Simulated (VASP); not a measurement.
# Te2Mo in VASP: single point with PBE+D3(BJ)

Aim: the single point of Te2Mo with PBE+D3(BJ).

Program: VASP 6.6.1. These are calculated values, not measurements. Logs are shortened: lines on timing, memory, paths and dates and some standing lists are left out, and cuts for length are marked.

## (1) The cell of the first run

The cell holds a slab with vacuum, 6 atoms: a = 3.504 Å, b = 3.504 Å, c = 47.136 Å, α = 90.00°, β = 90.00°, γ = 120.00°.

## (2) Single point, PBE+D3(BJ)

File INCAR:

```
SYSTEM = Te2Mo
ALGO = Normal
DIPOL = 0.5 0.5 0.500
EDIFF = 1E-6
ENCUT = 520
GGA = PE
IDIPOL = 3
ISIF = 2
ISMEAR = 0
IVDW = 12
LASPH = .TRUE.
LCHARG = .FALSE.
LDIPOL = .TRUE.
LREAL = .FALSE.
LWAVE = .FALSE.
NBANDS = 35
NELM = 100
PREC = Accurate
SIGMA = 0.02
```

File KPOINTS:

```
k-points
0
G
  12 12 1
  0 0 0
```

File POSCAR:

```
Te2Mo
1.0
    3.5038922592      0.0000000000      0.0000000000
   -1.7519461296      3.0344597086      0.0000000000
    0.0000000000      0.0000000000     47.1356669931
Te Mo
4 2
Direct
    0.3333333334      0.6666666667      0.3835542928
    0.3365483768      0.6730967535      0.4606133362
    0.1666666666      0.3333333333      0.5393877453
    0.1661726596      0.3323453192      0.6164445316
    0.6685078486      0.3370156972      0.4220821174
    0.8328683801      0.6657367601      0.5779179767
```

Potentials or basis: VASP PAW PBE potentials, release 64 (Te, Mo_sv).

Launch:

```
> cat potpaw_PBE.64/Te/POTCAR potpaw_PBE.64/Mo_sv/POTCAR > POTCAR
> mpirun -np 1 vasp_std > vasp.out
```

OUTCAR:

```text
SYSTEM = Te2Mo
   EDIFF = 1E-6
   ENCUT = 520
   GGA = PE
   ISIF = 2
   ISMEAR = 0
   IVDW = 12
   LASPH = .TRUE.
   LREAL = .FALSE.
   NELM = 100
   PREC = Accurate
 IVDW          = 12

 ion  position               nearest neighbor table
   1  0.333  0.667  0.384-   5 2.71   5 2.71   5 2.73   2 3.63
   2  0.337  0.673  0.461-   5 2.71   5 2.72   5 2.72   1 3.63
   3  0.167  0.333  0.539-   6 2.72   6 2.72   6 2.72   4 3.63
   4  0.166  0.332  0.616-   6 2.72   6 2.72   6 2.72   3 3.63
   5  0.669  0.337  0.422-   2 2.71   1 2.71   1 2.71   2 2.72   2 2.72   1 2.73
   6  0.833  0.666  0.578-   3 2.72   3 2.72   4 2.72   4 2.72   4 2.72   3 2.72

  LATTYP: Found a hexagonal cell.
 ALAT       =     3.5038922592
 C/A-ratio  =    13.4523733911

  Lattice vectors:

 A1 = (   3.5038922592,   0.0000000000,   0.0000000000)
 A2 = (  -1.7519461296,   3.0344597086,   0.0000000000)
 A3 = (   0.0000000000,   0.0000000000,  47.1356669931)

Analysis of symmetry for initial positions (statically):
=====================================================================
 Subroutine PRICEL returns:
 Original cell was already a primitive cell.

 Routine SETGRP: Setting up the symmetry group for a
 hexagonal supercell.

 Subroutine GETGRP returns: Found  2 space group operations
 (whereof  2 operations were pure point group operations)
 out of a pool of 24 trial point group operations.

The static configuration has the point symmetry C_1h.

Analysis of symmetry for dynamics (positions and initial velocities):
=====================================================================
 Subroutine PRICEL returns:
 Original cell was already a primitive cell.

 Routine SETGRP: Setting up the symmetry group for a
 hexagonal supercell.

 Subroutine GETGRP returns: Found  2 space group operations
 (whereof  2 operations were pure point group operations)
 out of a pool of 24 trial point group operations.

The dynamic configuration has the point symmetry C_1h.

 Subroutine INISYM returns: Found  2 space group operations
 (whereof  2 operations are pure point group operations),
 and found     1 'primitive' translations

----------------------------------------------------------------------------------------

                                     Primitive cell

  volume of cell :     501.1662

  direct lattice vectors                    reciprocal lattice vectors
     3.503892259  0.000000000  0.000000000     0.285396903  0.164773979  0.000000000
    -1.751946130  3.034459709  0.000000000     0.000000000  0.329547958  0.000000000
[... 106 lines left out ...]
   EMIN   =  10.00;   EMAX   =-10.00  energy-range for DOS
   EFERMI =   0.00;   METHOD = LEGACY
   ISMEAR =     0;   SIGMA  =   0.02  broadening in eV -4-tet -1-fermi 0-gaus
   EFERMI_NEDOS =   21; number of points for ismear=-14 and -15
   IALGO  =     38    algorithm
   IMIX   =      4    mixing-type and parameters
     AMIX     =   0.40;   BMIX     =  1.00
     AMIX_MAG =   1.60;   BMIX_MAG =  1.00
  volume/ion in A,a.u.               =      83.53       563.67
  Fermi-wavevector in a.u.,A,eV,Ry     =   0.769276  1.453720  8.051725  0.591785
  Thomas-Fermi vector in A             =   1.870230
   LORBIT       =      0    0 simple, 1 ext, 2 COOP (PROOUT), +10 PAW based schemes
   GGA     = PE    functional components
   LHFCALC =     F    Hartree Fock is set to
   AEXX    =    0.0000 exact exchange contribution
   IVDW    =    12    specifies the selected vdW correction
   LEPSILON=     F    determine dielectric tensor
   LRPA    =     F    only Hartree local field effects (RPA)
 non-spin polarized calculation
 Gauss-broadening in eV      SIGMA  =   0.02
  energy-cutoff  :      520.00
  volume of cell :      501.17
 maximum number of plane-waves:     13687
 NGX is ok and might be reduce to    28

 dipolmoment           0.000000      0.000000     -0.000029 electrons x Angstroem

 number of electron      52.0000000 magnetization

 dipolmoment           0.000000      0.000000      0.000048 electrons x Angstroem

 Free energy of the ion-electron system (eV)
  ---------------------------------------------------
  ext. energy  EPLUGINS =         0.00000000
  ---------------------------------------------------
  free energy    TOTEN  =       -35.95940852 eV

  energy without entropy =      -35.95940852  energy(sigma->0) =      -35.95940852

 E-fermi :  -0.8456     XC(G=0):  -3.4065

 val. band max:       -0.9918042219   @ k =   0.3333   0.3333   0.0000
 cond. band min:       0.0961655309   @ k =   0.2500   0.1667   0.0000
 fundamental gap:      1.0879697529
 Fermi energy:        -0.8456135591

 k-point     1 :       0.0000    0.0000    0.0000
  band No.  band energies     occupation
      1     -61.6522      2.00000
      2     -61.6516      2.00000
      3     -35.8303      2.00000
      4     -35.8296      2.00000
      5     -35.6856      2.00000
      6     -35.6850      2.00000
[... 901 lines left out ...]
     34       2.5835      0.00000
     35       3.9221      0.00000

 [... further k-points ...]

------------------------ aborting loop because EDIFF is reached ----------------------------------------

 vacuum level on the upper side and lower side of the slab       (xc-potential included)        -0.170        -0.171

 Edisp (eV)   -2.73583

 E8    (eV) :    -1.2970

  FORCE on cell =-STRESS in cart. coord.  units (eV):
  Direction    XX          YY          ZZ          XY          YZ          ZX
  --------------------------------------------------------------------------------------
  -------------------------------------------------------------------------------------
  Total      -0.19256    -0.05178     0.07337     0.00000    -0.51575     0.00000
  in kB      -0.61558    -0.16553     0.23457     0.00000    -1.64878     0.00000
  external pressure =       -0.18 kB  Pullay stress =        0.00 kB

 VOLUME and BASIS-vectors are now :
 -----------------------------------------------------------------------------
  energy-cutoff  :      520.00
  volume of cell :      501.17
      direct lattice vectors                 reciprocal lattice vectors
     3.503892259  0.000000000  0.000000000     0.285396903  0.164773979  0.000000000
    -1.751946130  3.034459709  0.000000000     0.000000000  0.329547958  0.000000000
     0.000000000  0.000000000 47.135666993     0.000000000  0.000000000  0.021215357

 POSITION                                       TOTAL-FORCE (eV/Angst)
 -----------------------------------------------------------------------------------
      0.00000      2.02297     18.07909         0.000000      0.071444     -0.014073
      0.00000      2.04248     21.71132        -0.000000     -0.000431      0.009913
     -0.00000      1.01149     25.42440         0.000000     -0.070350     -0.010050
      0.00000      1.00849     29.05652        -0.000000     -0.000170      0.013953
      1.75195      1.02266     19.89512        -0.000000     -0.000854      0.003326
      1.75195      2.02015     27.24055        -0.000000      0.000361     -0.003069
 -----------------------------------------------------------------------------------
    total drift:                               -0.000000      0.000005     -0.000014

  FREE ENERGIE OF THE ION-ELECTRON SYSTEM (eV)
  ---------------------------------------------------
  free  energy   TOTEN  =       -38.6952365077 eV

  energy  without entropy=      -38.6952365077  energy(sigma->0) =      -38.69523651

 vacuum level on the upper side and lower side of the slab         3.695         3.694
```

OSZICAR:

```text
N       E                     dE             d eps       ncg     rms          rms(c)
DAV:   1     0.402424760810E+03    0.40242E+03   -0.23602E+04  3746   0.113E+03
DAV:   2    -0.326128935921E+01   -0.40569E+03   -0.39574E+03  4197   0.250E+02
DAV:   3    -0.360973261432E+02   -0.32836E+02   -0.32360E+02  3836   0.648E+01
[... 18 lines left out ...]
DAV:  22    -0.359593889393E+02   -0.15570E-04   -0.18421E-07  2296   0.124E-03    0.314E-03
DAV:  23    -0.359594000993E+02   -0.11160E-04   -0.23647E-07  2299   0.898E-04    0.200E-03
DAV:  24    -0.359594055515E+02   -0.54522E-05   -0.10872E-07  2191   0.823E-04    0.520E-04
DAV:  25    -0.359594077206E+02   -0.21692E-05   -0.51195E-08  1893   0.799E-04    0.110E-03
DAV:  26    -0.359594085198E+02   -0.79922E-06   -0.10463E-08  1766   0.274E-04
   1 F= -.38695237E+02 E0= -.38695237E+02  d E =-.979678E-27
```

stdout:

```text
POSCAR found type information on POSCAR TeMo
 POSCAR found :  2 types and       6 ions
 scaLAPACK will be used
 LDA part: xc-table for (Slater+PW92), standard interpolation
 POSCAR, INCAR and KPOINTS ok, starting setup
 FFT: planning ... GRIDC
 FFT: planning ... GRID_SOFT
 FFT: planning ... GRID
 WAVECAR not read
 entering main loop
```

Run time: 46 min. Hardware: 1 thread of Intel Xeon 8259CL, shared host; peak memory 1.1 GiB.

Results:

| Property | Result |
| --- | --- |
| Free energy | -38.6952 eV |
| Largest force | 0.073 eV/Å |
| Band gap on the k mesh | 1.09 eV (least direct gap 1.17 eV) |
| Dispersion energy per atom | -0.456 eV |

Forces on the atoms (eV/Å):
```
Te   0.000  0.071 -0.014
Te   0.000  0.000  0.010
Te   0.000 -0.070 -0.010
Te   0.000  0.000  0.014
Mo   0.000 -0.001  0.003
Mo   0.000  0.000 -0.003
```

Caveat: spin-orbit coupling is left out, which moves the levels of the heavy elements.
